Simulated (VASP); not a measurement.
# K (Im-3m) in VASP: further runs

K is run at these levels: LDA; tasks: single point.

Everything below comes from runs of VASP 6.6.1. Logs are shortened: lines on timing, memory, paths and dates and some standing lists are left out, and cuts for length are marked.

## Step 1: The cell of the first run

The structure is cubic, space group Im-3m (No. 229). Conventional cell: a = 4.893 Å, b = 4.893 Å, c = 4.893 Å, α = 90.00°, β = 90.00°, γ = 90.00°. Within 5.6 Å of K (site symmetry m-3m) lie 14 K at 4.24 to 4.89 Å.

## Step 2: Single point, LDA (58.58 Å³/atom)

Contents of INCAR:

```
SYSTEM = K
PREC = Accurate
ENCUT = 520
EDIFF = 1E-7
ISMEAR = 0
SIGMA = 0.1
LREAL = .False.
LASPH = .True.
NELM = 60
ALGO = Normal
ISIF = 2
LWAVE = .False.
LCHARG = .False.
GGA = CA
NBANDS = 10
```

Contents of KPOINTS:

```
regular mesh
0
Gamma
  12 12 12
  0 0 0
```

Contents of POSCAR:

```
K
1.0
   -2.4465920252      2.4465920252      2.4465920252
    2.4465920252     -2.4465920252      2.4465920252
    2.4465920252      2.4465920252     -2.4465920252
K
1
Direct
    0.0000000000      0.0000000000      0.0000000000
```

Potentials or basis: VASP PAW LDA potentials, release 64 (K_sv).

Run with:

```console
$ cat potpaw_LDA.64/K_sv/POTCAR > POTCAR
$ mpirun -np 1 vasp_std > vasp.out
```

OUTCAR:

```text
SYSTEM = K
   PREC = Accurate
   ENCUT = 520
   EDIFF = 1E-7
   ISMEAR = 0
   LREAL = .False.
   LASPH = .True.
   NELM = 60
   ISIF = 2
   GGA = CA

 ion  position               nearest neighbor table
   1  0.000  0.000  0.000-

  LATTYP: Found a body centered cubic cell.
 ALAT       =     4.8931840504

  Lattice vectors:

 A1 = (  -2.4465920252,   2.4465920252,   2.4465920252)
 A2 = (   2.4465920252,  -2.4465920252,   2.4465920252)
 A3 = (   2.4465920252,   2.4465920252,  -2.4465920252)

Analysis of symmetry for initial positions (statically):
=====================================================================
 Subroutine PRICEL returns:
 Original cell was already a primitive cell.

 Routine SETGRP: Setting up the symmetry group for a
 body centered cubic supercell.

 Subroutine GETGRP returns: Found 48 space group operations
 (whereof 48 operations were pure point group operations)
 out of a pool of 48 trial point group operations.

The static configuration has the point symmetry O_h .

Analysis of symmetry for dynamics (positions and initial velocities):
=====================================================================
 Subroutine PRICEL returns:
 Original cell was already a primitive cell.

 Routine SETGRP: Setting up the symmetry group for a
 body centered cubic supercell.

 Subroutine GETGRP returns: Found 48 space group operations
 (whereof 48 operations were pure point group operations)
 out of a pool of 48 trial point group operations.

The dynamic configuration has the point symmetry O_h .

 Subroutine INISYM returns: Found 48 space group operations
 (whereof 48 operations are pure point group operations),
 and found     1 'primitive' translations

----------------------------------------------------------------------------------------

                                     Primitive cell

  volume of cell :      58.5794

  direct lattice vectors                    reciprocal lattice vectors
    -2.446592025  2.446592025  2.446592025     0.000000000  0.204365908  0.204365908
     2.446592025 -2.446592025  2.446592025     0.204365908  0.000000000  0.204365908
     2.446592025  2.446592025 -2.446592025     0.204365908  0.204365908  0.000000000

  length of vectors
     4.237621693  4.237621693  4.237621693     0.289017038  0.289017038  0.289017038

  position of ions in fractional coordinates (direct lattice)
     0.000000000  0.000000000  0.000000000

  ion indices of the primitive-cell ions
   primitive index   ion index
                 1           1

----------------------------------------------------------------------------------------

 KPOINTS: regular mesh

Automatic generation of k-mesh.
 Grid dimensions read from file:
 generate k-points for:   12   12   12

 Generating k-lattice:

  Cartesian coordinates                     Fractional coordinates (reciprocal lattice)
     0.000000000  0.017030492  0.017030492     0.083333333  0.000000000  0.000000000
     0.017030492  0.000000000  0.017030492     0.000000000  0.083333333  0.000000000
     0.017030492  0.017030492  0.000000000     0.000000000  0.000000000  0.083333333

  Length of vectors
     0.024084753  0.024084753  0.024084753

  Shift w.r.t. Gamma in fractional coordinates (k-lattice)
     0.000000000  0.000000000  0.000000000

 Subroutine IBZKPT returns following result:
 ===========================================

 Found     72 irreducible k-points:

 Following reciprocal coordinates:
            Coordinates               Weight
  0.000000  0.000000  0.000000      1.000000
  0.083333  0.000000  0.000000     12.000000
  0.166667  0.000000  0.000000     12.000000
  0.250000  0.000000  0.000000     12.000000
  0.333333  0.000000  0.000000     12.000000
  0.416667  0.000000  0.000000     12.000000
[... 16 lines left out ...]
  0.333333  0.083333  0.083333     24.000000
  0.416667  0.083333  0.083333     12.000000
 [... further k-points ...]
   k-points           NKPTS =     72   k-points in BZ     NKDIM =     72   number of bands    NBANDS=     10
   number of dos      NEDOS =    301   number of ions     NIONS =      1
   total plane-waves  NPLWV =  32768
   dimension x,y,z NGX =    32 NGY =   32 NGZ =   32
   dimension x,y,z NGXF=    64 NGYF=   64 NGZF=   64
   ions per type =               1
   NGX,Y,Z   is equivalent  to a cutoff of  12.55, 12.55, 12.55 a.u.
   NGXF,Y,Z  is equivalent  to a cutoff of  25.11, 25.11, 25.11 a.u.
 SYSTEM =  K
   PREC   = accura    normal or accurate (medium, high low for compatibility)
   ISTART =      0    job   : 0-new  1-cont  2-samecut
   ICHARG =      2    charge: 1-file 2-atom 10-const
   ISPIN  =      1    spin polarized calculation?
   LNONCOLLINEAR =      F non collinear calculations
   LSORBIT =      F    spin-orbit coupling
   LASPH  =      T    aspherical Exc in radial PAW
   ENCUT  =  520.0 eV  38.22 Ry    6.18 a.u.   7.88  7.88  7.88*2*pi/ulx,y,z
   NELM   =     60;   NELMIN=  2; NELMDL= -5     # of ELM steps
   EDIFF  = 0.1E-06   stopping-criterion for ELM
   LREAL  =      F    real-space projection
   EDIFFG = 0.1E-05   stopping-criterion for IOM
   NSW    =      0    number of steps for IOM
   IBRION =     -1    ionic relax: 0-MD 1-quasi-New 2-CG
   NFREE  =      0    steps in history (QN), initial steepest desc. (CG)
   ISIF   =      2    stress and relaxation
   ISYM   =      2    0-nonsym 1-usesym 2-fastsym
   POTIM  = 0.5000    time-step for ionic-motion
   TEBEG  =    0.0;   TEEND  =   0.0 temperature during run
   PSTRESS=    0.0 pullay stress
   NELECT =       9.0000    total number of electrons
   NUPDOWN=      -1.0000    fix difference up-down
   EMIN   =  10.00;   EMAX   =-10.00  energy-range for DOS
   EFERMI =   0.00;   METHOD = LEGACY
   ISMEAR =     0;   SIGMA  =   0.10  broadening in eV -4-tet -1-fermi 0-gaus
   EFERMI_NEDOS =   21; number of points for ismear=-14 and -15
   IALGO  =     38    algorithm
   IMIX   =      4    mixing-type and parameters
     AMIX     =   0.40;   BMIX     =  1.00
     AMIX_MAG =   1.60;   BMIX_MAG =  1.00
  volume/ion in A,a.u.               =      58.58       395.31
  Fermi-wavevector in a.u.,A,eV,Ry     =   0.876814  1.656938 10.460196  0.768803
  Thomas-Fermi vector in A             =   1.996676
   LORBIT       =      0    0 simple, 1 ext, 2 COOP (PROOUT), +10 PAW based schemes
   GGA     = CA    functional components
   LHFCALC =     F    Hartree Fock is set to
   AEXX    =    0.0000 exact exchange contribution
   IVDW    =     0    specifies the selected vdW correction
   LEPSILON=     F    determine dielectric tensor
   LRPA    =     F    only Hartree local field effects (RPA)
 non-spin polarized calculation
 Gauss-broadening in eV      SIGMA  =   0.10
  energy-cutoff  :      520.00
  volume of cell :       58.58
 maximum number of plane-waves:      1592
   NGX = 15   NGY = 15   NGZ = 15

 number of electron       9.0000001 magnetization

 Free energy of the ion-electron system (eV)
  ---------------------------------------------------
  ext. energy  EPLUGINS =         0.00000000
  ---------------------------------------------------
  free energy    TOTEN  =        -1.15781061 eV

  energy without entropy =       -1.15317155  energy(sigma->0) =       -1.15549108

 E-fermi :   0.2238     XC(G=0):  -6.4883

 val. band max:        0.2088859681   @ k =   0.2500   0.2500   0.0000
 cond. band min:       0.2723516392   @ k =   0.3333   0.1667  -0.0000
 fundamental gap:      0.0634656711
 Fermi energy:         0.2238159703

 k-point     1 :       0.0000    0.0000    0.0000
  band No.  band energies     occupation
      1     -31.4700      2.00000
      2     -15.1227      2.00000
      3     -15.1227      2.00000
      4     -15.1227      2.00000
      5      -2.2721      2.00000
      6       4.5881      0.00000
      7       4.5881      0.00000
      8       4.5881      0.00000
      9       5.6884      0.00000
     10       5.6884      0.00000

 k-point     2 :       0.0833    0.0000    0.0000
  band No.  band energies     occupation
      1     -31.4692      2.00000
      2     -15.1334      2.00000
      3     -15.1261      2.00000
      4     -15.1227      2.00000
      5      -2.1667      2.00000
      6       4.4678      0.00000
      7       4.4685      0.00000
      8       4.6795      0.00000
      9       5.5193      0.00000
     10       5.6710      0.00000

 k-point     3 :       0.1667    0.0000    0.0000
  band No.  band energies     occupation
      1     -31.4668      2.00000
      2     -15.1623      2.00000
      3     -15.1352      2.00000
      4     -15.1228      2.00000
      5      -1.8575      2.00000
      6       3.9862      0.00000
      7       4.1817      0.00000
      8       4.9507      0.00000
      9       5.4059      0.00000
     10       5.6508      0.00000

 k-point     4 :       0.2500    0.0000    0.0000
  band No.  band energies     occupation
      1     -31.4637      2.00000
      2     -15.2012      2.00000
      3     -15.1477      2.00000
      4     -15.1230      2.00000
      5      -1.3654      2.00000
      6       3.2609      0.00000
      7       3.8588      0.00000
      8       5.3923      0.00000
      9       5.4873      0.00000
     10       5.6881      0.00000

 k-point     5 :       0.3333    0.0000    0.0000
  band No.  band energies     occupation
      1     -31.4605      2.00000
      2     -15.2394      2.00000
      3     -15.1601      2.00000
      4     -15.1231      2.00000
      5      -0.7248      2.00000
      6       2.4875      0.00000
      7       3.5867      0.00000
      8       5.5596      0.00000
      9       5.8257      0.00000
     10       5.9884      0.00000

 k-point     6 :       0.4167    0.0000    0.0000
  band No.  band energies     occupation
      1     -31.4581      2.00000
      2     -15.2670      2.00000
      3     -15.1692      2.00000
      4     -15.1232      2.00000
      5       0.0105      1.99744
      6       1.7118      0.00000
      7       3.4102      0.00000
      8       5.5026      0.00000
      9       6.0648      0.00000
     10       6.7106      0.00000
[... 183 lines left out ...]
 k-point    21 :       0.1667    0.0833    0.0833
  band No.  band energies     occupation
      1     -31.4627      2.00000
      2     -15.2127      2.00000
      3     -15.1440      2.00000
      4     -15.1313      2.00000
      5      -1.1730      2.00000
      6       3.1969      0.00000
      7       3.4689      0.00000
      8       5.5134      0.00000
      9       5.6455      0.00000
     10       5.8113      0.00000

 k-point    22 :       0.2500    0.0833    0.0833
  band No.  band energies     occupation
      1     -31.4599      2.00000
      2     -15.2406      2.00000
      3     -15.1606      2.00000
      4     -15.1322      2.00000
      5      -0.5407      2.00000
      6       2.5127      0.00000
      7       3.2122      0.00000
      8       5.6567      0.00000
      9       5.9472      0.00000
     10       5.9877      0.00000

 k-point    23 :       0.3333    0.0833    0.0833
  band No.  band energies     occupation
      1     -31.4578      2.00000
      2     -15.2595      2.00000
      3     -15.1739      2.00000
      4     -15.1328      2.00000
      5       0.1899      1.36836
      6       1.7936      0.00000
      7       3.0539      0.00000
      8       5.5033      0.00000
      9       6.1702      0.00000
     10       6.3434      0.00000

 k-point    24 :       0.4167    0.0833    0.0833
  band No.  band energies     occupation
      1     -31.4571      2.00000
      2     -15.2662      2.00000
      3     -15.1790      2.00000
      4     -15.1331      2.00000
      5       0.8136      0.00000
      6       1.1838      0.00000
      7       3.0006      0.00000
      8       5.3888      0.00000
      9       6.2735      0.00000
     10       6.5332      0.00000

 [... further k-points ...]

------------------------ aborting loop because EDIFF is reached ----------------------------------------

  FORCE on cell =-STRESS in cart. coord.  units (eV):
  Direction    XX          YY          ZZ          XY          YZ          ZX
  --------------------------------------------------------------------------------------
  -------------------------------------------------------------------------------------
  Total        0.1713161      0.1713161      0.1713161      0.0000000      0.0000000     -0.0000000
  in kB        4.6855893      4.6855893      4.6855893      0.0000000      0.0000000     -0.0000000
  external PRESSURE =       4.6855893 kB  Pullay stress =       0.0000000 kB

 VOLUME and BASIS-vectors are now :
 -----------------------------------------------------------------------------
  energy-cutoff  :      520.00
  volume of cell :       58.58
      direct lattice vectors                 reciprocal lattice vectors
    -2.446592025  2.446592025  2.446592025     0.000000000  0.204365908  0.204365908
     2.446592025 -2.446592025  2.446592025     0.204365908  0.000000000  0.204365908
     2.446592025  2.446592025 -2.446592025     0.204365908  0.204365908  0.000000000

 POSITION                                       TOTAL-FORCE (eV/Angst)
 -----------------------------------------------------------------------------------
      0.00000      0.00000      0.00000        -0.000000      0.000000     -0.000000
 -----------------------------------------------------------------------------------
    total drift:                                0.000000      0.000000      0.000000

  FREE ENERGIE OF THE ION-ELECTRON SYSTEM (eV)
  ---------------------------------------------------
  free  energy   TOTEN  =        -1.1578106138 eV

  energy  without entropy=       -1.1531715537  energy(sigma->0) =       -1.15549108
```

Run time: 8.2 s. Hardware: 1 thread of Intel Xeon 8481C, shared host; peak memory 0.17 GiB.

What came out:

```
Free energy            : -1.1578 eV
Pressure               : 0.5 GPa
Band gap on the k mesh : zero (an odd number of electrons rules out a gap without spin polarisation)
```

## Step 3: Single point, LDA

This run uses another cell than the first one, of 64.37 Å³/atom.

Contents of INCAR:

```
PREC = Accurate
ENCUT = 520
EDIFF = 1E-6
ISMEAR = 0
SIGMA = 0.1
LREAL = False
LASPH = True
NELM = 60
ALGO = Fast
ISIF = 2
LWAVE = False
LCHARG = False
NBANDS = 10
```

Contents of KPOINTS:

```
Automatic mesh
0
Gamma
  12 12 12
```

Contents of POSCAR:

```
K
1.0
   -2.5247270029      2.5247270029      2.5247270029
    2.5247270029     -2.5247270029      2.5247270029
    2.5247270029      2.5247270029     -2.5247270029
K
1
Direct
    0.0000000000      0.0000000000      0.0000000000
```

Potentials or basis: VASP PAW LDA potentials, release 64 (K_sv).

Run with:

```console
$ cat potpaw_LDA.64/K_sv/POTCAR > POTCAR
$ mpirun -np 1 vasp_std > vasp.out
```

Wall time 23 s (1 thread of Intel Xeon 8481C, shared host); peak memory 0.19 GiB.

It converged, with:

* Free energy: -1.1657 eV
* Pressure: 0.0 GPa
* Band gap on the k mesh: zero (an odd number of electrons rules out a gap without spin polarisation)

Levels at points of the mesh, in eV from the Fermi level:
```csv
k point,band 1,band 2,band 3,band 4,band 5,band 6,band 7,band 8,band 9
"(0.00, 0.00, 0.00)",-31.73,-15.40,-15.40,-15.40,-2.35,4.29,4.29,4.29,5.32
"(0.50, 0.00, 0.00)",-31.72,-15.51,-15.44,-15.40,0.40,0.82,3.12,5.02,5.85
"(0.50, 0.50, 0.50)",-31.72,-15.48,-15.48,-15.48,1.60,1.60,3.84,3.84,3.84
```

(Continued in part 2 of 2.)

The gap in the log of VASP goes by the Fermi energy; the results here count the filled bands.